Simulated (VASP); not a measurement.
A run of VASP 6.6.1 is set up as follows.

Contents of INCAR:

```
PREC     = Accurate       # precision mode
ENCUT    = 520            # plane-wave cutoff, eV
EDIFF    = 1E-6           # SCF threshold, eV
ISMEAR   = -1             # smearing method
SIGMA    = 0.05           # smearing width, eV
LREAL    = F              # projectors in reciprocal space
LASPH    = T              # aspherical terms in the spheres
NELM     = 60             # most SCF steps
ALGO     = Normal         # electronic algorithm
ISIF     = 2              # what is computed and relaxed
LWAVE    = F              # write WAVECAR
LCHARG   = F              # write CHGCAR
GGA      = PE             # functional
NBANDS   = 80             # bands
```

Contents of KPOINTS:

```
Automatic mesh
0
Gamma
  3 3 1
```

The input POSCAR:

```
Y12C
1.0
    7.3000000000      0.0000000000      0.0000000000
    3.6500000000      6.3219850000      0.0000000000
    0.0000000000      0.0000000000     17.7341500000
Y C
12 1
Direct
    0.0000000000      0.0000000000      0.0563884000
    0.5000000000      0.0000000000      0.0563884000
    0.0000000000      0.5000000000      0.0563884000
    0.5000000000      0.5000000000      0.0563884000
   -0.1672328880      0.3337960319      0.2156657574
    0.3289267615      0.3415973502      0.2173928469
   -0.1592850076      0.8297636174      0.2173266437
    0.3289585567      0.8297495319      0.2173700408
    0.0115473287     -0.0239598068      0.3728636056
    0.4993195872      0.0005971928      0.3754346130
    0.0115625130      0.5130592527      0.3729216577
    0.4744885172      0.5130696865      0.3729477484
    0.1659990340      0.6672053794      0.2999413873
```

Potentials or basis: VASP PAW PBE potentials, release 64 (Y_sv, C).

Launch:

```bash
$ cat potpaw_PBE.64/Y_sv/POTCAR potpaw_PBE.64/C/POTCAR > POTCAR
$ mpirun -np 1 vasp_std > vasp.out
```

Problem. Estimate the band gap on the k mesh.

Solution. Zero (bands 68 and 69 overlap by 0.09 eV).

Problem. Estimate the largest force.

Solution. 0.073 eV/Å.

Forces on the atoms (eV/Å):
```
Y   -0.001 -0.006 -0.011
Y   -0.001  0.001  0.073
Y    0.005  0.005 -0.011
Y   -0.008  0.005 -0.010
Y    0.002 -0.002 -0.003
Y    0.000  0.013 -0.010
Y    0.011 -0.006 -0.010
Y   -0.011 -0.006 -0.011
Y    0.001  0.005 -0.005
Y    0.000  0.000  0.010
Y   -0.007 -0.006 -0.004
Y    0.009 -0.006 -0.003
C    0.001  0.001 -0.005
```

Caveat: there is no dipole correction, which matters where the two faces differ.

Time and hardware: the PBE single point behind this (13 atoms in its input) took 44 min (wall time) on one MPI rank of Intel Xeon 8259CL. The host was shared with other jobs, which can slow a run.
